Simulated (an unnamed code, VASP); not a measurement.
# Hf3ZrSe8: VASP beside the unnamed code

```xyz
12
Lattice="-6.5454 0.0000 0.0019 0.0027 0.0000 -7.0117 0.0000 -7.5590 0.0000" Properties=species:S:1:pos:R:3 pbc="T T T"
Zr   -3.2727    0.0000    0.0009
Hf   -6.5454   -1.8910    0.0019
Hf   -3.2727   -3.7795    0.0009
Hf   -6.5454   -5.6679    0.0019
Se   -2.1716   -1.9023   -5.4320
Se   -5.4494   -3.7795   -5.4355
Se   -2.1716   -5.6567   -5.4320
Se   -5.4679    0.0000   -5.4311
Se   -1.0749    0.0000   -1.5788
Se   -4.3712   -1.9023   -1.5778
Se   -1.0933   -3.7795   -1.5743
Se   -4.3712   -5.6567   -1.5778
```

Alike in both runs: task single point; functional PBE; k mesh 2 × 2 × 2; occupations gaussian, width 0.1 eV; no spin polarisation.

|  | VASP | unnamed code |
| --- | --- | --- |
| version | VASP 6.6.1 | unnamed code |
| potentials or method | VASP PAW PBE potentials, release 64 (Zr_sv, Hf_pv, Se), cutoff 500 eV | scalar-relativistic, plane waves, PAW |
| valence electrons in the cell | 90 | 218 |

```csv
,VASP,unnamed code,unnamed code less VASP
gap on the k mesh at the Fermi level (eV),0.47,0.46,-0.005
least direct gap on the mesh (eV),0.51,0.51,-0.006
pressure (GPa),0.1,0.3,+0.19
"traceless stress, the component that is largest in VASP (GPa)",0.61,0.62,+0.008
rms of the force components (eV/Å),0.025,0.010,-0.0148
```

Atom by atom the forces differ by 0.019 eV/Å (rms over components). VASP's potentials hold 90 valence electrons a cell and the unnamed code's 218, so a difference there can come from the potentials and not from the codes.

The k mesh is coarse, so the values compare programs but aren't converged. Neither program's run includes spin-orbit coupling.

How long it took:

- unnamed code: 2.7 s of wall time on 4 threads of an Intel Xeon 6975P-C (Granite Rapids), started by `dft run input.yaml --threads 4 --pin off --max-ram 8192MiB --backend cpu --events-out ev --progress --plain --runs-dir out`.

Each time is that of a single run on a host shared with other jobs, which can slow it. A run may also have computed things that aren't shown. The unnamed code was a development build. These times show the scale of the cost.
